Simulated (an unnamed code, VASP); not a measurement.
SbTe2O: VASP beside the unnamed code

Contents of INCAR:

```
SYSTEM = SbTe2O
PREC = Accurate
ENCUT = 600
EDIFF = 1E-6
ISMEAR = 0
SIGMA = 0.1
LREAL = .FALSE.
LASPH = .TRUE.
NELM = 80
ALGO = Normal
ISIF = 3
LWAVE = .FALSE.
LCHARG = .FALSE.
GGA = PE
IBRION = 2
NSW = 90
EDIFFG = -0.04
```

File KPOINTS:

```
regular mesh
0
G
  6 6 4
  0 0 0
```

File POSCAR:

```
SbTe2O
1.0
    4.5693620300      0.0000000000      0.0000000000
   -2.2846810200      3.9571836000      0.0000000000
    0.0000000000      0.0000000000      5.7860244100
Sb Te O
1 2 1
Direct
    0.6666666700      0.3333333300      0.5000000000
    0.0000000000      0.0000000000      0.2501881100
    0.0000000000      0.0000000000      0.7498118900
    0.3333333300      0.6666666700      0.0000000000
```

Input for the unnamed code:

```yaml
crystal:
  lattice:
    - [4.56936203, 0.0, 0.0]
    - [-2.28468102, 3.9571836, 0.0]
    - [0.0, 0.0, 5.78602441]
  atoms:
    - { symbol: Sb, position: [0.66666667, 0.33333333, 0.5] }
    - { symbol: Te, position: [0.0, 0.0, 0.25018811] }
    - { symbol: Te, position: [0.0, 0.0, 0.74981189] }
    - { symbol: O, position: [0.33333333, 0.66666667, 0.0] }
basis:
  ecutwfc: 420
kpoints:
  mp_grid: { grid: [6, 6, 4] }
hamiltonian:
  xc: pbe
scf:
  occupations: { method: gaussian, width: 0.1 }
  lower_state_search: "off"
output:
  forces: true
  stress: true
  eigenvalues: true
relax:
  adjacent_minimum: "off"
  f_tol: 0.04
  max_steps: 70
  cell: { stress_tol: 0.4 }
```

Change from the starting cell: species swapped into the BiPt2Pb type (P-6m2, No. 187).

Alike in both runs: task relaxation of cell and atoms; functional PBE; k mesh 6 × 6 × 4; occupations gaussian, width 0.1 eV; no spin polarisation.

```csv
,VASP,unnamed code
version,VASP 6.6.1,unnamed code
potentials or method,"VASP PAW PBE potentials, release 64 (Sb, Te, O)","scalar-relativistic, plane waves, PAW"
plane-wave cutoff (eV),600,420
valence electrons in the cell,23,53
```

|  | VASP | unnamed code | unnamed code less VASP |
| --- | --- | --- | --- |
| gap on the k mesh at the Fermi level, each at its own relaxed structure (eV) | none | none | - |
| relaxed volume (Å³/atom) | 24.15 | 24.23 | +0.076 |
| relaxed length of the cell vector where the two differ most in proportion (Å) | 4.021 | 4.031 | +0.0098 |

A gap of «none» marks a metal or a gap that the smearing closes. VASP's potentials hold 23 valence electrons a cell and the unnamed code's 53, so a difference there can come from the potentials and not from the codes.

Spin-orbit coupling is off throughout.

Cost of the runs:

|  | VASP | unnamed code |
| --- | --- | --- |
| wall time | not given | 26 s |
| run on | 1 core | 1 thread |
| processor | Intel Xeon Platinum 8488C (Sapphire Rapids) | AMD EPYC 9R45 (Zen 5) |
| launch command | `mpirun -np 1 vasp_std > vasp.out` | `dft run input.yaml --threads 1 --pin off --max-ram 2560MiB --backend cpu --events-out ev --progress --plain --runs-dir out` |

Each time is that of a single run on a host shared with other jobs, which can slow it. The unnamed code's time covers its whole relaxation, of 9 steps. The unnamed code was a development build.
